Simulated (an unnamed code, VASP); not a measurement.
# K2Pt: VASP beside the unnamed code

The input INCAR:

```
SYSTEM = K2Pt
PREC = Accurate
ENCUT = 520
EDIFF = 1E-6
ISMEAR = 0
SIGMA = 0.05
LREAL = .False.
LASPH = .True.
NELM = 60
ALGO = Normal
ISIF = 2
LWAVE = .False.
LCHARG = .False.
GGA = CA
NBANDS = 21
```

KPOINTS

```
regular mesh
0
Gamma
  6 6 6
  0 0 0
```

POSCAR

```
K2Pt
1.0
    0.0000000000      3.7814631400      3.7814631400
    3.7814631400      0.0000000000      3.7814631400
    3.7814631400      3.7814631400      0.0000000000
K Pt
2 1
Direct
    0.7500000000      0.7500000000      0.7500000000
    0.2500000000      0.2500000000      0.2500000000
    0.0000000000      0.0000000000      0.0000000000
```

Input for the unnamed code:

```yaml
crystal:
  lattice:
    - [0.0, 3.78146314, 3.78146314]
    - [3.78146314, 0.0, 3.78146314]
    - [3.78146314, 3.78146314, 0.0]
  atoms:
    - { symbol: K, position: [0.75, 0.75, 0.75] }
    - { symbol: K, position: [0.25, 0.25, 0.25] }
    - { symbol: Pt, position: [0.0, 0.0, 0.0] }
basis:
  ecutwfc: 420
kpoints:
  mp_grid: { grid: [6, 6, 6] }
hamiltonian:
  xc: lda
scf:
  occupations: { method: gaussian, width: 0.05 }
output:
  forces: true
  stress: true
  eigenvalues: true
```

Alike in both runs: task single point; functional LDA; k mesh 6 × 6 × 6; occupations gaussian, width 0.05 eV; no spin polarisation.

```csv
,VASP,unnamed code
version,VASP 6.6.1,unnamed code
potentials or method,"VASP PAW LDA potentials, release 64 (K_sv, Pt)","scalar-relativistic, plane waves, PAW"
plane-wave cutoff (eV),520,420
valence electrons in the cell,28,36
```

The unnamed code gave:

* gap on the k mesh at the Fermi level (eV): 1.31
* least direct gap on the mesh (eV): 1.38
* pressure (GPa): -1.9

Question: What did VASP give for the same quantities?

Answer: gap on the k mesh at the Fermi level (eV): 1.32; least direct gap on the mesh (eV): 1.39; pressure (GPa): -1.8.

LDA's correlation is that of Perdew and Zunger in VASP and of Perdew and Wang (1992) in the unnamed code. VASP's potentials hold 28 valence electrons a cell and the unnamed code's 36, so a difference there can come from the potentials and not from the codes.

Spin-orbit coupling is off throughout.

Cost of the runs:

- unnamed code: 2.6 s of wall time on 1 thread (processor not recorded), started by `dft run input.yaml --threads 1 --pin off --max-ram 1228MiB --backend cpu --events-out ev --progress --plain --runs-dir out`.

Each time is that of a single run on a host shared with other jobs, which can slow it. A run may also have computed things that aren't shown. The unnamed code was a development build.
